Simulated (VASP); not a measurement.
# CrOs in VASP: single point with PBE

Aim: the single point of CrOs with PBE.

Program: VASP 6.6.1. These are calculated values, not measurements. Logs are shortened: lines on timing, memory, paths and dates and some standing lists are left out, and cuts for length are marked.

## Step 1: The cell of the first run

The cell holds a cluster in a box, 2 atoms: a = 8.000 Å, b = 8.000 Å, c = 8.000 Å, α = 90.00°, β = 90.00°, γ = 90.00°.

## Step 2: Single point, PBE, non-collinear spin, typed start, spin-orbit coupling

INCAR reads:

```
SYSTEM = CrOs
  ALGO = All
  EDIFF = 1E-6
  ENCUT = 450
  GGA = PE
  GGA_COMPAT = .False.
  ISEARCH = 1
  ISIF = 2
  ISMEAR = -1
  ISYM = -1
  LASPH = .True.
  LCHARG = .True.
  LMAXMIX = 4
  LORBIT = 11
  LORBMOM = .True.
  LREAL = .False.
  LSORBIT = .True.
  LVHAR = .True.
  LWAVE = .False.
  MAGMOM = 0 3 5.196 0 2 3.464
  NBANDS = 32
  NELM = 300
  PREC = Accurate
  SIGMA = 0.05
```

KPOINTS reads:

```
k-points
0
Gamma
  1 1 1
  0 0 0
```

POSCAR reads:

```
CrOs
1.0
    8.0000000000      0.0000000000      0.0000000000
    0.0000000000      8.0000000000      0.0000000000
    0.0000000000      0.0000000000      8.0000000000
Cr Os
1 1
Direct
    0.5000000000      0.3687500000      0.5000000000
    0.5000000000      0.6312500000      0.5000000000
```

Potentials or basis: VASP PAW PBE potentials, release 64 (Cr_pv, Os).

On the command line:

```console
$ cat potpaw_PBE.64/Cr_pv/POTCAR potpaw_PBE.64/Os/POTCAR > POTCAR
$ mpirun -np 4 vasp_ncl > vasp.out
```

OUTCAR:

```text
SYSTEM = CrOs
   EDIFF = 1E-6
   ENCUT = 450
   GGA = PE
   ISIF = 2
   ISMEAR = -1
   ISYM = -1
   LASPH = .True.
   LORBIT = 11
   LREAL = .False.
   LSORBIT = .True.
   NELM = 300
   PREC = Accurate

 ion  position               nearest neighbor table
   1  0.500  0.369  0.500-   2 2.10
   2  0.500  0.631  0.500-   1 2.10

IMPORTANT INFORMATION: All symmetrisations will be switched off!
NOSYMM: (Re-)initialisation of all symmetry stuff for point group C_1.

----------------------------------------------------------------------------------------

                                     Primitive cell

  volume of cell :     512.0000

  direct lattice vectors                    reciprocal lattice vectors
     8.000000000  0.000000000  0.000000000     0.125000000  0.000000000  0.000000000
     0.000000000  8.000000000  0.000000000     0.000000000  0.125000000  0.000000000
     0.000000000  0.000000000  8.000000000     0.000000000  0.000000000  0.125000000

  length of vectors
     8.000000000  8.000000000  8.000000000     0.125000000  0.125000000  0.125000000

  position of ions in fractional coordinates (direct lattice)
     0.500000000  0.368750000  0.500000000
     0.500000000  0.631250000  0.500000000

  ion indices of the primitive-cell ions
   primitive index   ion index
                 1           1
                 2           2

----------------------------------------------------------------------------------------

 KPOINTS: k-points

Automatic generation of k-mesh.
 Grid dimensions read from file:
 generate k-points for:    1    1    1

 Generating k-lattice:

  Cartesian coordinates                     Fractional coordinates (reciprocal lattice)
     0.125000000  0.000000000  0.000000000     1.000000000  0.000000000  0.000000000
     0.000000000  0.125000000  0.000000000     0.000000000  1.000000000  0.000000000
     0.000000000  0.000000000  0.125000000     0.000000000  0.000000000  1.000000000

  Length of vectors
     0.125000000  0.125000000  0.125000000

  Shift w.r.t. Gamma in fractional coordinates (k-lattice)
     0.000000000  0.000000000  0.000000000

 Subroutine IBZKPT returns following result:
 ===========================================

 Found      1 irreducible k-points:

 Following reciprocal coordinates:
            Coordinates               Weight
  0.000000  0.000000  0.000000      1.000000
   k-points           NKPTS =      1   k-points in BZ     NKDIM =      1   number of bands    NBANDS=     32
   number of dos      NEDOS =    301   number of ions     NIONS =      2
   total plane-waves  NPLWV = 175616
   dimension x,y,z NGX =    56 NGY =   56 NGZ =   56
   dimension x,y,z NGXF=   112 NGYF=  112 NGZF=  112
   ions per type =               1   1
   NGX,Y,Z   is equivalent  to a cutoff of  11.64, 11.64, 11.64 a.u.
   NGXF,Y,Z  is equivalent  to a cutoff of  23.27, 23.27, 23.27 a.u.
 SYSTEM =  CrOs
   PREC   = accura    normal or accurate (medium, high low for compatibility)
   ISTART =      0    job   : 0-new  1-cont  2-samecut
   ICHARG =      2    charge: 1-file 2-atom 10-const
   ISPIN  =      1    spin polarized calculation?
   LNONCOLLINEAR =      T non collinear calculations
   LSORBIT =      T    spin-orbit coupling
   LASPH  =      T    aspherical Exc in radial PAW
   ENCUT  =  450.0 eV  33.07 Ry    5.75 a.u.  13.84 13.84 13.84*2*pi/ulx,y,z
   NELM   =    300;   NELMIN=  2; NELMDL= -5     # of ELM steps
   EDIFF  = 0.1E-05   stopping-criterion for ELM
   LREAL  =      F    real-space projection
   EDIFFG = 0.1E-04   stopping-criterion for IOM
   NSW    =      0    number of steps for IOM
   IBRION =     -1    ionic relax: 0-MD 1-quasi-New 2-CG
   NFREE  =      0    steps in history (QN), initial steepest desc. (CG)
   ISIF   =      2    stress and relaxation
   ISYM   =     -1    0-nonsym 1-usesym 2-fastsym
   POTIM  = 0.5000    time-step for ionic-motion
   TEBEG  =    0.0;   TEEND  =   0.0 temperature during run
   PSTRESS=    0.0 pullay stress
   NELECT =      20.0000    total number of electrons
   NUPDOWN=      -1.0000    fix difference up-down
   EMIN   =  10.00;   EMAX   =-10.00  energy-range for DOS
   EFERMI =   0.00;   METHOD = LEGACY
   ISMEAR =    -1;   SIGMA  =   0.05  broadening in eV -4-tet -1-fermi 0-gaus
   EFERMI_NEDOS =   21; number of points for ismear=-14 and -15
   IALGO  =     58    algorithm
   IMIX   =      4    mixing-type and parameters
     AMIX     =   0.40;   BMIX     =  1.00
     AMIX_MAG =   1.60;   BMIX_MAG =  1.00
  volume/ion in A,a.u.               =     256.00      1727.57
  Fermi-wavevector in a.u.,A,eV,Ry     =   0.555471  1.049688  4.198053  0.308548
  Thomas-Fermi vector in A             =   1.589222
   LORBIT       =     11    0 simple, 1 ext, 2 COOP (PROOUT), +10 PAW based schemes
   GGA     = PE    functional components
   LHFCALC =     F    Hartree Fock is set to
   AEXX    =    0.0000 exact exchange contribution
   IVDW    =     0    specifies the selected vdW correction
   LEPSILON=     F    determine dielectric tensor
   LRPA    =     F    only Hartree local field effects (RPA)
  energy-cutoff  :      450.00
  volume of cell :      512.00
 maximum number of plane-waves:     22134
 NGX is ok and might be reduce to    54

 number of electron      19.9999999 magnetization       0.0004401      0.9102095      2.3208319

 number of electron      19.9999999 magnetization      -0.0088983      0.0873668      2.2651496

 number of electron      19.9999999 magnetization      -0.0134899     -2.0673893      0.0309064

 Free energy of the ion-electron system (eV)
  ---------------------------------------------------
  ext. energy  EPLUGINS =         0.00000000
  ---------------------------------------------------
  free energy    TOTEN  =       -11.80820196 eV

  energy without entropy =      -11.77554104  energy(sigma->0) =      -11.79187150

 E-fermi :  -2.8481     XC(G=0):  -2.3931

 val. band max:       -2.9605630949   @ k =   0.0000   0.0000   0.0000
 cond. band min:      -2.7331883133   @ k =   0.0000   0.0000   0.0000
 fundamental gap:      0.2273747816
 Fermi energy:        -2.8480888709

 k-point     1 :       0.0000    0.0000    0.0000
  band No.  band energies     occupation
      1     -47.8269      1.00000
      2     -47.6727      1.00000
      3     -47.0749      1.00000
      4     -44.9507      1.00000
      5     -44.3710      1.00000
      6     -43.7704      1.00000
[... 24 lines left out ...]
     31      -0.7801      0.00000
     32      -0.6284      0.00000

------------------------ aborting loop because EDIFF is reached ----------------------------------------

  FORCE on cell =-STRESS in cart. coord.  units (eV):
  Direction    XX          YY          ZZ          XY          YZ          ZX
  --------------------------------------------------------------------------------------
  -------------------------------------------------------------------------------------
  Total       -0.3041152     -2.4814300     -0.3043918      0.0004845     -0.0002910     -0.0001520
  in kB       -0.9516534     -7.7650213     -0.9525187      0.0015162     -0.0009106     -0.0004755
  external PRESSURE =      -3.2230645 kB  Pullay stress =       0.0000000 kB

 VOLUME and BASIS-vectors are now :
 -----------------------------------------------------------------------------
  energy-cutoff  :      450.00
  volume of cell :      512.00
      direct lattice vectors                 reciprocal lattice vectors
     8.000000000  0.000000000  0.000000000     0.125000000  0.000000000  0.000000000
     0.000000000  8.000000000  0.000000000     0.000000000  0.125000000  0.000000000
     0.000000000  0.000000000  8.000000000     0.000000000  0.000000000  0.125000000

 POSITION                                       TOTAL-FORCE (eV/Angst)
 -----------------------------------------------------------------------------------
      4.00000      2.95000      4.00000         0.000001      0.968253      0.000708
      4.00000      5.05000      4.00000        -0.000001     -0.968253     -0.000708
 -----------------------------------------------------------------------------------
    total drift:                                0.000268      0.012076      0.000353

  FREE ENERGIE OF THE ION-ELECTRON SYSTEM (eV)
  ---------------------------------------------------
  free  energy   TOTEN  =       -11.8082019571 eV

  energy  without entropy=      -11.7755435115  energy(sigma->0) =      -11.79187273

 orbital moment (x)

 # of ion     p       d       tot
 ----------------------------------------
  1         0.000  -0.001  -0.001
  2         0.000   0.003   0.003
 ----------------------------------------
            0.000   0.002   0.002

 orbital moment (y)

 # of ion     p       d       tot
 ----------------------------------------
  1         0.004   0.170   0.174
  2         0.002   1.642   1.643
 ----------------------------------------
            0.006   1.812   1.817

 orbital moment (z)

 # of ion     p       d       tot
 ----------------------------------------
  1        -0.000   0.003   0.003
  2        -0.000  -0.007  -0.007
 ----------------------------------------
           -0.000  -0.004  -0.004

 Spin-Orbit-Coupling matrix elements

 Ion:    1  E_soc:     -0.0261225
 l=   1
     0.0000000    -0.0028720    -0.0028721
    -0.0028720     0.0000000    -0.0033258
    -0.0028721    -0.0033258     0.0000000
 l=   2
     0.0000000     0.0003480     0.0000000    -0.0001486    -0.0014253
     0.0003480     0.0000000    -0.0008488    -0.0001486    -0.0005769
     0.0000000    -0.0008488     0.0000000    -0.0008931     0.0000000
    -0.0001486    -0.0001486    -0.0008931     0.0000000    -0.0002977
    -0.0014253    -0.0005769     0.0000000    -0.0002977     0.0000000
 l=   3
     0.0000000     0.0000000     0.0000000     0.0000000     0.0000000     0.0000000     0.0000000
     0.0000000     0.0000000     0.0000000     0.0000000     0.0000000     0.0000000     0.0000000
     0.0000000     0.0000000     0.0000000     0.0000000     0.0000000     0.0000000     0.0000000
     0.0000000     0.0000000     0.0000000     0.0000000     0.0000000     0.0000000     0.0000000
     0.0000000     0.0000000     0.0000000     0.0000000     0.0000000     0.0000000     0.0000000
     0.0000000     0.0000000     0.0000000     0.0000000     0.0000000     0.0000000     0.0000000
     0.0000000     0.0000000     0.0000000     0.0000000     0.0000000     0.0000000     0.0000000

 Ion:    2  E_soc:     -0.8269323
 l=   1
     0.0000000    -0.0021844    -0.0021835
    -0.0021844     0.0000000    -0.0015007
    -0.0021835    -0.0015007     0.0000000
 l=   2
     0.0000000    -0.0147996     0.0000000    -0.0224489    -0.0730165
    -0.0147996     0.0000000    -0.0589689    -0.0224520    -0.0140427
     0.0000000    -0.0589689     0.0000000    -0.1514018     0.0000000
    -0.0224489    -0.0224520    -0.1514018     0.0000000    -0.0504671
    -0.0730165    -0.0140427     0.0000000    -0.0504671     0.0000000
 l=   3
     0.0000000     0.0000000     0.0000000     0.0000000     0.0000000     0.0000000     0.0000000
     0.0000000     0.0000000     0.0000000     0.0000000     0.0000000     0.0000000     0.0000000
     0.0000000     0.0000000     0.0000000     0.0000000     0.0000000     0.0000000     0.0000000
     0.0000000     0.0000000     0.0000000     0.0000000     0.0000000     0.0000000     0.0000000
     0.0000000     0.0000000     0.0000000     0.0000000     0.0000000     0.0000000     0.0000000
     0.0000000     0.0000000     0.0000000     0.0000000     0.0000000     0.0000000     0.0000000
     0.0000000     0.0000000     0.0000000     0.0000000     0.0000000     0.0000000     0.0000000

 total charge

# of ion       s       p       d       tot
------------------------------------------
    1        0.389   6.049   4.330  10.767
    2        0.798   0.058   5.952   6.809
--------------------------------------------------
tot          1.187   6.107  10.282  17.577

 magnetization (x)

# of ion       s       p       d       tot
------------------------------------------
    1       -0.001   0.000  -0.014  -0.015
    2       -0.000  -0.000   0.005   0.004
--------------------------------------------------
tot         -0.001  -0.000  -0.010  -0.011

 magnetization (y)

# of ion       s       p       d       tot
------------------------------------------
    1       -0.192   0.018  -2.981  -3.155
    2        0.007  -0.023   1.588   1.573
--------------------------------------------------
tot         -0.185  -0.005  -1.393  -1.582

 magnetization (z)

# of ion       s       p       d       tot
------------------------------------------
    1        0.002  -0.000   0.033   0.035
    2        0.000   0.000  -0.011  -0.011
--------------------------------------------------
tot          0.002   0.000   0.022   0.024
```

Wall time 10 min (4 MPI ranks of AMD EPYC 7R43 (Zen 3), shared host); peak memory 0.34 GiB.

What came out:

```yaml
Free_energy: -11.8082 eV
Largest_force: 0.968 eV/Å
Net_moment: 2.07 μB per cell
Valence_electrons_inside_the_program's_atomic_spheres: Cr 10.77; Os 6.81
```

Forces on the atoms (eV/Å):
```
Cr   0.000  0.968  0.001
Os   0.000 -0.968 -0.001
```

Moments on the atoms (μB; x, y, z):
```
Cr  -0.01 -3.15  0.04
Os   0.00  1.57 -0.01
```
